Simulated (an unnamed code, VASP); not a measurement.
# Y in VASP and in the unnamed code

Contents of POSCAR:

```
Y
1.0
    0.0000000000      2.3918125000      2.4850000000
    2.5781875000      0.0000000000      2.4850000000
    2.5781875000      2.3918125000      0.0000000000
Y
1
Direct
    0.0000000000      0.0000000000      0.0000000000
```

INCAR.step1

```
ALGO = Normal ; EDIFF = 1E-4
ENCUT = 520 ; GGA = PE
ISMEAR = 0 ; LASPH = T
LCHARG = F ; LREAL = F
LWAVE = T ; NBANDS = 12
NELM = 60 ; PREC = Accurate
SIGMA = 0.15
```

INCAR.step2

```
ALGO = Normal ; EDIFF = 1E-6
ENCUT = 520 ; ISIF = 2
ISMEAR = 0 ; ISTART = 1
LASPH = T ; LCHARG = F
LMIXTAU = T ; LREAL = F
LWAVE = F ; METAGGA = R2SCAN
NBANDS = 12 ; NELM = 60
PREC = Accurate ; SIGMA = 0.15
```

The input KPOINTS:

```
k-points
0
Gamma
  16 16 16
```

Input for the unnamed code:

```yaml
crystal:
  lattice:
    - [0.0, 2.3918125, 2.485]
    - [2.5781875, 0.0, 2.485]
    - [2.5781875, 2.3918125, 0.0]
  atoms:
    - { symbol: "Y", position: [0.0, 0.0, 0.0] }
basis:
  ecutwfc: 500
kpoints:
  mp_grid: { grid: [16, 16, 16] }
hamiltonian:
  xc: r2scan
scf:
  occupations: { method: gaussian, width: 0.15 }
output:
  forces: true
  stress: true
  eigenvalues: true
```

Change from the starting cell: strain +0.0375 x Voigt [1, -1, 0, 0, 0, 0], atoms carried along.

Alike in both runs: task single point; functional r2SCAN; k mesh 16 × 16 × 16; occupations gaussian, width 0.15 eV; no spin polarisation.

```csv
,VASP,unnamed code
version,VASP 6.6.1,unnamed code
potentials or method,"VASP PAW PBE potentials, release 64 (Y_sv)","scalar-relativistic, plane waves, PAW"
plane-wave cutoff (eV),520,500
valence electrons in the cell,11,11
```

|  | VASP | unnamed code | unnamed code less VASP |
| --- | --- | --- | --- |
| gap on the k mesh at the Fermi level (eV) | none | none | - |
| pressure (GPa) | 3.5 | 3.4 | -0.07 |
| traceless stress, the component that is largest in VASP (GPa) | -0.69 | -0.70 | -0.009 |

VASP's potentials were made for PBE, not for r2SCAN. A gap of «none» marks a metal or a gap that the smearing closes. The functional is the same, so the differences come from potentials, cutoffs and numerics.

Time and hardware:

- unnamed code: 24 s of wall time on 1 thread of an Arm Neoverse V1, started by `dft run input.yaml --threads 1 --pin off --max-ram 2560MiB --backend cpu --events-out ev --progress --plain --runs-dir out`.

Each run was timed once on a shared host, so it is rough. A time includes anything else that the run computed. The unnamed code was a development build.
